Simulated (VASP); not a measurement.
# WS2 (P6_3/mmc) in VASP: further runs

WS2 is run at these levels: PBEsol; tasks: single point, relaxation of cell and atoms.

All numbers are computed with VASP 6.6.1; they aren't measurements. Logs are shortened: lines on timing, memory, paths and dates and some standing lists are left out, and cuts for length are marked.

**1. The cell of the first run**

It takes space group P6_3/mmc (No. 194, hexagonal). The conventional cell has a = 3.146 Å, b = 3.146 Å, c = 12.696 Å, α = 90.00°, β = 90.00°, γ = 120.00°. W (site symmetry -6m2) has 6 S at 2.40 Å and 6 W at 3.15 Å within 3.2 Å. S (site symmetry 3m) has 3 W at 2.40 Å and 7 S at 3.13 to 3.15 Å within 3.2 Å.

**2. Single point, PBEsol**

Contents of INCAR:

```
  PREC = Accurate
  ENCUT = 520
  EDIFF = 1E-7
  ISMEAR = 0
  SIGMA = 0.02
  LREAL = False
  LASPH = True
  NELM = 100
  ALGO = Normal
  ISIF = 2
  LWAVE = False
  LCHARG = True
  GGA = PS
  LELF = True
  LVHAR = True
  NBANDS = 35
```

Contents of KPOINTS:

```
Automatic mesh
0
Gamma
  12 12 2
```

Contents of POSCAR:

```
WS2
1.0
    3.1460942077      0.0000000000      0.0000000000
   -1.5730471038      2.7245975066      0.0000000000
    0.0000000000      0.0000000000     12.6963104484
W S
2 4
Direct
    0.3333333333      0.6666666667      0.2500000000
    0.6666666667      0.3333333333      0.7500000000
    0.3333333333      0.6666666667      0.6265487406
    0.6666666667      0.3333333333      0.1265487406
    0.3333333333      0.6666666667      0.8734512594
    0.6666666667      0.3333333333      0.3734512594
```

Potentials or basis: VASP PAW PBE potentials, release 64 (W_sv, S).

On the command line:

```console
> cat potpaw_PBE.64/W_sv/POTCAR potpaw_PBE.64/S/POTCAR > POTCAR
> mpirun -np 1 vasp_std > vasp.out
```

OUTCAR:

```text
PREC = Accurate
   ENCUT = 520
   EDIFF = 1E-7
   ISMEAR = 0
   LREAL = False
   LASPH = True
   NELM = 100
   ISIF = 2
   GGA = PS

 ion  position               nearest neighbor table
   1  0.333  0.667  0.250-   4 2.40   6 2.40   4 2.40   6 2.40   4 2.40   6 2.40
   2  0.667  0.333  0.750-   3 2.40   5 2.40   3 2.40   5 2.40   3 2.40   5 2.40
   3  0.333  0.667  0.627-   2 2.40   2 2.40   2 2.40
   4  0.667  0.333  0.127-   1 2.40   1 2.40   1 2.40
   5  0.333  0.667  0.873-   2 2.40   2 2.40   2 2.40
   6  0.667  0.333  0.373-   1 2.40   1 2.40   1 2.40

  LATTYP: Found a hexagonal cell.
 ALAT       =     3.1460942077
 C/A-ratio  =     4.0355785969

  Lattice vectors:

 A1 = (   3.1460942077,   0.0000000000,   0.0000000000)
 A2 = (  -1.5730471038,   2.7245975066,   0.0000000000)
 A3 = (   0.0000000000,   0.0000000000,  12.6963104484)

Analysis of symmetry for initial positions (statically):
=====================================================================
 Subroutine PRICEL returns:
 Original cell was already a primitive cell.

 Routine SETGRP: Setting up the symmetry group for a
 hexagonal supercell.

 Subroutine GETGRP returns: Found 24 space group operations
 (whereof 12 operations were pure point group operations)
 out of a pool of 24 trial point group operations.

The static configuration has the point symmetry D_3d.
 The point group associated with its full space group is D_6h.

Analysis of symmetry for dynamics (positions and initial velocities):
=====================================================================
 Subroutine PRICEL returns:
 Original cell was already a primitive cell.

 Routine SETGRP: Setting up the symmetry group for a
 hexagonal supercell.

 Subroutine GETGRP returns: Found 24 space group operations
 (whereof 12 operations were pure point group operations)
 out of a pool of 24 trial point group operations.

The dynamic configuration has the point symmetry D_3d.
 The point group associated with its full space group is D_6h.

 Subroutine INISYM returns: Found 24 space group operations
 (whereof 12 operations are pure point group operations),
 and found     1 'primitive' translations

----------------------------------------------------------------------------------------

                                     Primitive cell

  volume of cell :     108.8307

  direct lattice vectors                    reciprocal lattice vectors
     3.146094208  0.000000000  0.000000000     0.317854436  0.183513344  0.000000000
    -1.573047104  2.724597507  0.000000000     0.000000000  0.367026688  0.000000000
     0.000000000  0.000000000 12.696310448     0.000000000  0.000000000  0.078763039

  length of vectors
     3.146094208  3.146094208 12.696310448     0.367026688  0.367026688  0.078763039

  position of ions in fractional coordinates (direct lattice)
     0.333333333  0.666666667  0.250000000
     0.666666667  0.333333333  0.750000000
     0.333333333  0.666666667  0.626548741
     0.666666667  0.333333333  0.126548741
     0.333333333  0.666666667  0.873451259
     0.666666667  0.333333333  0.373451259

  ion indices of the primitive-cell ions
   primitive index   ion index
                 1           1
                 2           2
                 3           3
                 4           4
                 5           5
                 6           6

----------------------------------------------------------------------------------------

 KPOINTS: Automatic mesh

Automatic generation of k-mesh.
 Grid dimensions read from file:
 generate k-points for:   12   12    2

 Generating k-lattice:

  Cartesian coordinates                     Fractional coordinates (reciprocal lattice)
     0.026487870  0.015292779  0.000000000     0.083333333  0.000000000  0.000000000
     0.000000000  0.030585557  0.000000000     0.000000000  0.083333333  0.000000000
     0.000000000  0.000000000  0.039381520     0.000000000  0.000000000  0.500000000

  Length of vectors
     0.030585557  0.030585557  0.039381520

  Shift w.r.t. Gamma in fractional coordinates (k-lattice)
     0.000000000  0.000000000  0.000000000

 Subroutine IBZKPT returns following result:
 ===========================================

 Found     38 irreducible k-points:

 Following reciprocal coordinates:
            Coordinates               Weight
  0.000000  0.000000  0.000000      1.000000
  0.083333  0.000000  0.000000      6.000000
  0.166667  0.000000  0.000000      6.000000
  0.250000 -0.000000  0.000000      6.000000
  0.333333 -0.000000  0.000000      6.000000
  0.416667  0.000000  0.000000      6.000000
[... 16 lines left out ...]
  0.250000 -0.000000  0.500000      6.000000
  0.333333 -0.000000  0.500000      6.000000
 [... further k-points ...]
   k-points           NKPTS =     38   k-points in BZ     NKDIM =     38   number of bands    NBANDS=     35
   number of dos      NEDOS =    301   number of ions     NIONS =      6
   total plane-waves  NPLWV =  55296
   dimension x,y,z NGX =    24 NGY =   24 NGZ =   96
   dimension x,y,z NGXF=    48 NGYF=   48 NGZF=  192
   ions per type =               2   4
   NGX,Y,Z   is equivalent  to a cutoff of  12.68, 12.68, 12.57 a.u.
   NGXF,Y,Z  is equivalent  to a cutoff of  25.36, 25.36, 25.14 a.u.
 SYSTEM =  unknown system
   PREC   = accura    normal or accurate (medium, high low for compatibility)
   ISTART =      0    job   : 0-new  1-cont  2-samecut
   ICHARG =      2    charge: 1-file 2-atom 10-const
   ISPIN  =      1    spin polarized calculation?
   LNONCOLLINEAR =      F non collinear calculations
   LSORBIT =      F    spin-orbit coupling
   LASPH  =      T    aspherical Exc in radial PAW
   ENCUT  =  520.0 eV  38.22 Ry    6.18 a.u.   5.85  5.85 23.61*2*pi/ulx,y,z
   NELM   =    100;   NELMIN=  2; NELMDL= -5     # of ELM steps
   EDIFF  = 0.1E-06   stopping-criterion for ELM
   LREAL  =      F    real-space projection
   EDIFFG = 0.1E-05   stopping-criterion for IOM
   NSW    =      0    number of steps for IOM
   IBRION =     -1    ionic relax: 0-MD 1-quasi-New 2-CG
   NFREE  =      0    steps in history (QN), initial steepest desc. (CG)
   ISIF   =      2    stress and relaxation
   ISYM   =      2    0-nonsym 1-usesym 2-fastsym
   POTIM  = 0.5000    time-step for ionic-motion
   TEBEG  =    0.0;   TEEND  =   0.0 temperature during run
   PSTRESS=    0.0 pullay stress
   NELECT =      52.0000    total number of electrons
   NUPDOWN=      -1.0000    fix difference up-down
   EMIN   =  10.00;   EMAX   =-10.00  energy-range for DOS
   EFERMI =   0.00;   METHOD = LEGACY
   ISMEAR =     0;   SIGMA  =   0.02  broadening in eV -4-tet -1-fermi 0-gaus
   EFERMI_NEDOS =   21; number of points for ismear=-14 and -15
   IALGO  =     38    algorithm
   IMIX   =      4    mixing-type and parameters
     AMIX     =   0.40;   BMIX     =  1.00
     AMIX_MAG =   1.60;   BMIX_MAG =  1.00
  volume/ion in A,a.u.               =      18.14       122.40
  Fermi-wavevector in a.u.,A,eV,Ry     =   1.279849  2.418564 22.286527  1.638014
  Thomas-Fermi vector in A             =   2.412311
   LORBIT       =      0    0 simple, 1 ext, 2 COOP (PROOUT), +10 PAW based schemes
   GGA     = PS    functional components
   LHFCALC =     F    Hartree Fock is set to
   AEXX    =    0.0000 exact exchange contribution
   IVDW    =     0    specifies the selected vdW correction
   LEPSILON=     F    determine dielectric tensor
   LRPA    =     F    only Hartree local field effects (RPA)
 non-spin polarized calculation
 Gauss-broadening in eV      SIGMA  =   0.02
  energy-cutoff  :      520.00
  volume of cell :      108.83
 maximum number of plane-waves:      2958
 NGX is ok and might be reduce to    24
   NGX = 11   NGY = 11   NGZ = 47

 number of electron      51.9999990 magnetization

 Free energy of the ion-electron system (eV)
  ---------------------------------------------------
  ext. energy  EPLUGINS =         0.00000000
  ---------------------------------------------------
  free energy    TOTEN  =       -50.55400417 eV

  energy without entropy =      -50.55400417  energy(sigma->0) =      -50.55400417

 E-fermi :   7.1481     XC(G=0): -10.9414

 val. band max:        6.9658042890   @ k =   0.0000   0.0000   0.0000
 cond. band min:       8.0812770314   @ k =   0.1667   0.1667   0.0000
 fundamental gap:      1.1154727424
 Fermi energy:         7.1481378125

 k-point     1 :       0.0000    0.0000    0.0000
  band No.  band energies     occupation
      1     -67.4552      2.00000
      2     -67.4552      2.00000
      3     -31.7333      2.00000
      4     -31.7333      2.00000
      5     -31.5393      2.00000
      6     -31.5393      2.00000
[... 27 lines left out ...]
     34       9.6673      0.00000
     35      11.8209      0.00000

 k-point     2 :       0.0833    0.0000    0.0000
  band No.  band energies     occupation
      1     -67.4538      2.00000
      2     -67.4538      2.00000
      3     -31.7286      2.00000
      4     -31.7286      2.00000
      5     -31.5654      2.00000
      6     -31.5654      2.00000
[... 27 lines left out ...]
     34       9.6743      0.00000
     35      12.3746      0.00000

 k-point     3 :       0.1667    0.0000    0.0000
  band No.  band energies     occupation
      1     -67.4502      2.00000
      2     -67.4501      2.00000
      3     -31.7157      2.00000
      4     -31.7156      2.00000
      5     -31.6363      2.00000
      6     -31.6362      2.00000
[... 27 lines left out ...]
     34      10.2119      0.00000
     35      13.4310      0.00000
[... 723 lines left out ...]
 k-point    23 :       0.2500   -0.0000    0.5000
  band No.  band energies     occupation
      1     -67.4452      2.00000
      2     -67.4452      2.00000
      3     -31.7316      2.00000
      4     -31.7316      2.00000
      5     -31.6979      2.00000
      6     -31.6979      2.00000
[... 27 lines left out ...]
     34      10.6863      0.00000
     35      13.7414      0.00000

 k-point    24 :       0.3333   -0.0000    0.5000
  band No.  band energies     occupation
      1     -67.4402      2.00000
      2     -67.4402      2.00000
      3     -31.8255      2.00000
      4     -31.8255      2.00000
      5     -31.6802      2.00000
      6     -31.6802      2.00000
[... 27 lines left out ...]
     34      11.0490      0.00000
     35      13.0420      0.00000

 [... further k-points ...]
[... 5 lines left out ...]
  --------------------------------------------------------------------------------------
  -------------------------------------------------------------------------------------
  Total        0.0855295      0.0855295      0.1225368      0.0000000      0.0000000      0.0000000
  in kB        1.2591427      1.2591427      1.8039547      0.0000000      0.0000000      0.0000000
  external PRESSURE =       1.4407467 kB  Pullay stress =       0.0000000 kB

 VOLUME and BASIS-vectors are now :
 -----------------------------------------------------------------------------
  energy-cutoff  :      520.00
  volume of cell :      108.83
      direct lattice vectors                 reciprocal lattice vectors
     3.146094208  0.000000000  0.000000000     0.317854436  0.183513344  0.000000000
    -1.573047104  2.724597507  0.000000000     0.000000000  0.367026688  0.000000000
     0.000000000  0.000000000 12.696310448     0.000000000  0.000000000  0.078763039

 POSITION                                       TOTAL-FORCE (eV/Angst)
 -----------------------------------------------------------------------------------
     -0.00000      1.81640      3.17408        -0.000000      0.000000     -0.000000
      1.57305      0.90820      9.52223         0.000000     -0.000000     -0.000000
     -0.00000      1.81640      7.95486         0.000000      0.000000     -0.025688
      1.57305      0.90820      1.60670        -0.000000     -0.000000     -0.025688
     -0.00000      1.81640     11.08961         0.000000      0.000000      0.025688
      1.57305      0.90820      4.74145        -0.000000     -0.000000      0.025688
 -----------------------------------------------------------------------------------
    total drift:                               -0.000000      0.000000     -0.000000

  FREE ENERGIE OF THE ION-ELECTRON SYSTEM (eV)
  ---------------------------------------------------
  free  energy   TOTEN  =       -50.5540041731 eV

  energy  without entropy=      -50.5540041731  energy(sigma->0) =      -50.55400417
```

Run time: 76 s. Hardware: 1 thread of Intel Xeon 6975P-C (Granite Rapids), shared host; peak memory 0.28 GiB.

What came out:

* Free energy: -50.5540 eV
* Pressure: 0.1 GPa
* Largest force: 0.026 eV/Å
* Band gap on the k mesh: 1.12 eV, indirect (least direct gap 1.87 eV)

Forces in eV/Å, atoms in the order of the input:
```
W    0.000  0.000  0.000
W    0.000  0.000  0.000
S    0.000  0.000 -0.026
S    0.000  0.000 -0.026
S    0.000  0.000  0.026
S    0.000  0.000  0.026
```

Caveat: the PAW data sets were made with another functional, which shifts forces and pressure a little; spin-orbit coupling is left out, which moves the levels of the heavy elements; this functional lacks dispersion, which binds the layers, so the pressure and a relaxed spacing across them are unreliable.

**3. Relaxation of cell and atoms, PBEsol**

This run uses another cell than the first one, of 17.95 Å³/atom, 0.990 times its volume.

Contents of INCAR:

```
PREC = Accurate
ENCUT = 600
EDIFF = 1E-7
ISMEAR = 0
SIGMA = 0.02
LREAL = F
LASPH = T
NELM = 100
ALGO = Normal
ISIF = 3
LWAVE = F
LCHARG = F
GGA = PS
IBRION = 2
NSW = 100
EDIFFG = -0.005
```

KPOINTS is that of step 2.

Contents of POSCAR:

```
WS2
1.0
    3.1423217536      0.0000000000      0.0000000000
   -1.5711608768      2.7213304655      0.0000000000
    0.0000000000      0.0000000000     12.5966792872
W S
2 4
Direct
    0.3333333333      0.6666666667      0.2500000000
    0.6666666667      0.3333333333      0.7500000000
    0.3333333333      0.6666666667      0.6252831295
    0.6666666667      0.3333333333      0.1252831295
    0.3333333333      0.6666666667      0.8747168705
    0.6666666667      0.3333333333      0.3747168705
```

Potentials or basis: VASP PAW PBE potentials, release 64 (W_sv, S).

On the command line:

```console
> cat potpaw_PBE.64/W_sv/POTCAR potpaw_PBE.64/S/POTCAR > POTCAR
> mpirun -np 1 vasp_std > vasp.out
```

Run time: 11 min. Hardware: 1 thread of Intel Xeon 6975P-C (Granite Rapids), shared host; peak memory 0.35 GiB.

It converged, with:

```
Free energy                            : -50.5558 eV
Relaxed volume                         : 18.16 Å³/atom
Relaxed cell                           : a = 3.147 Å, b = 3.147 Å, c = 12.702 Å, α = 90.00°, β = 90.00°, γ = 120.00°
Space group after relaxing (to 0.05 Å) : P6_3/mmc (No. 194)
Energy gained by relaxing              : 0.2 meV/atom
Ionic steps                            : 11
Pressure after relaxing                : 0.0 GPa
Band gap on the k mesh                 : 1.12 eV, indirect (least direct gap 1.87 eV)
```

Forces on the atoms (eV/Å):
```
W    0.000  0.000  0.000
W    0.000  0.000  0.000
S    0.000  0.000 -0.002
S    0.000  0.000 -0.002
S    0.000  0.000  0.002
S    0.000  0.000  0.002
```

The path:
```csv
step,energy change (eV),largest force (eV/Å),pressure (GPa),volume (Å³)
1,0.0000,0.0277,0.24,107.72
2,-0.0004,0.0388,-0.24,108.14
3,-0.0004,0.0356,-0.10,108.01
4,-0.0004,0.0268,0.20,107.96
5,-0.0005,0.0076,0.04,107.99
6,-0.0006,0.0071,0.03,108.03
7,-0.0007,0.0054,0.02,108.17
8,-0.0009,0.0020,0.01,108.43
9,-0.0010,0.0053,-0.02,108.97
10,-0.0008,0.0146,0.11,108.87
11,-0.0010,0.0020,0.00,108.95
```

Final structure:
```xyz
6
Lattice="3.1471 0.0000 0.0000 -1.5736 2.7255 0.0000 0.0000 0.0000 12.7017" Properties=species:S:1:pos:R:3 pbc="T T T"
W     0.0000    1.8170    3.1754
W     1.5736    0.9085    9.5263
S     0.0000    1.8170    7.9581
S     1.5736    0.9085    1.6073
S     0.0000    1.8170   11.0944
S     1.5736    0.9085    4.7435
```

Levels at points of the mesh, in eV from the valence-band top:
| k point | band 22 | band 23 | band 24 | band 25 | band 26 | band 27 | band 28 | band 29 | band 30 | band 31 |
| --- | --- | --- | --- | --- | --- | --- | --- | --- | --- | --- |
| (0.00, 0.00, 0.00) | -2.07 | -2.07 | -1.64 | -1.11 | 0.00 | 2.46 | 2.46 | 2.47 | 2.47 | 2.57 |
| (0.50, 0.00, 0.00) | -2.67 | -1.78 | -1.64 | -1.57 | -1.44 | 2.47 | 2.50 | 2.75 | 3.02 | 3.25 |
| (0.00, 0.00, 0.50) | -2.08 | -2.08 | -2.08 | -0.33 | -0.33 | 2.46 | 2.46 | 2.46 | 2.46 | 2.64 |
| (0.50, 0.00, 0.50) | -2.75 | -1.71 | -1.71 | -1.50 | -1.50 | 2.49 | 2.49 | 2.91 | 2.91 | 3.53 |

Caveat: the PAW data sets were made with another functional, which shifts forces and pressure a little; spin-orbit coupling is left out, which moves the levels of the heavy elements; this functional lacks dispersion, which binds the layers, so the pressure and a relaxed spacing across them are unreliable. A k mesh can miss the band edges.

**4. Single point, PBEsol**

Contents of INCAR:

```
SYSTEM = WS2
  PREC = Accurate
  ENCUT = 520
  EDIFF = 1E-6
  ISMEAR = 0
  SIGMA = 0.02
  LREAL = .FALSE.
  LASPH = .TRUE.
  NELM = 100
  ALGO = Normal
  ISIF = 2
  LWAVE = .FALSE.
  LCHARG = .TRUE.
  GGA = PS
  LELF = .TRUE.
  LVHAR = .TRUE.
  NBANDS = 35
```

Contents of KPOINTS:

```
regular mesh
0
G
  12 12 2
  0 0 0
```

Contents of POSCAR:

```
WS2
1.0
    3.1460942077      0.0000000000      0.0000000000
   -1.5730471038      2.7245975066      0.0000000000
    0.0000000000      0.0000000000     12.6963104484
W S
2 4
Direct
    0.3333333333      0.6666666667      0.2500000000
    0.6666666667      0.3333333333      0.7500000000
    0.3333333333      0.6666666667      0.6265487406
    0.6666666667      0.3333333333      0.1265487406
    0.3333333333      0.6666666667      0.8734512594
    0.6666666667      0.3333333333      0.3734512594
```

On the command line:

```console
> cat potpaw_PBE.64/W_sv/POTCAR potpaw_PBE.64/S/POTCAR > POTCAR
> mpirun -np 1 vasp_std > vasp.out
```

Run time: 62 s. Hardware: 1 thread of Intel Xeon 6975P-C (Granite Rapids), shared host; peak memory 0.28 GiB.

Results (log left out):

| Property | Result |
| --- | --- |
| Free energy | -50.5540 eV |
| Pressure | 0.2 GPa |
| Largest force | 0.025 eV/Å |
| Band gap on the k mesh | 1.12 eV, indirect (least direct gap 1.87 eV) |

Forces in eV/Å, atoms in the order of the input:
```
W    0.000  0.000  0.000
W    0.000  0.000  0.000
S    0.000  0.000 -0.025
S    0.000  0.000 -0.025
S    0.000  0.000  0.025
S    0.000  0.000  0.025
```

Levels at points of the mesh, in eV from the valence-band top:
| k point | band 22 | band 23 | band 24 | band 25 | band 26 | band 27 | band 28 | band 29 | band 30 | band 31 |
| --- | --- | --- | --- | --- | --- | --- | --- | --- | --- | --- |
| (0.00, 0.00, 0.00) | -2.07 | -2.07 | -1.64 | -1.12 | 0.00 | 2.46 | 2.46 | 2.47 | 2.47 | 2.58 |
| (0.50, 0.00, 0.00) | -2.67 | -1.78 | -1.64 | -1.57 | -1.45 | 2.47 | 2.51 | 2.75 | 3.03 | 3.25 |
| (0.00, 0.00, 0.50) | -2.09 | -2.09 | -2.09 | -0.33 | -0.33 | 2.46 | 2.46 | 2.46 | 2.46 | 2.64 |
| (0.50, 0.00, 0.50) | -2.75 | -1.71 | -1.71 | -1.50 | -1.50 | 2.49 | 2.49 | 2.91 | 2.91 | 3.53 |

Caveat: the PAW data sets were made with another functional, which shifts forces and pressure a little; spin-orbit coupling is left out, which moves the levels of the heavy elements; this functional lacks dispersion, which binds the layers, so the pressure and a relaxed spacing across them are unreliable.

[end of part 1 of 2]
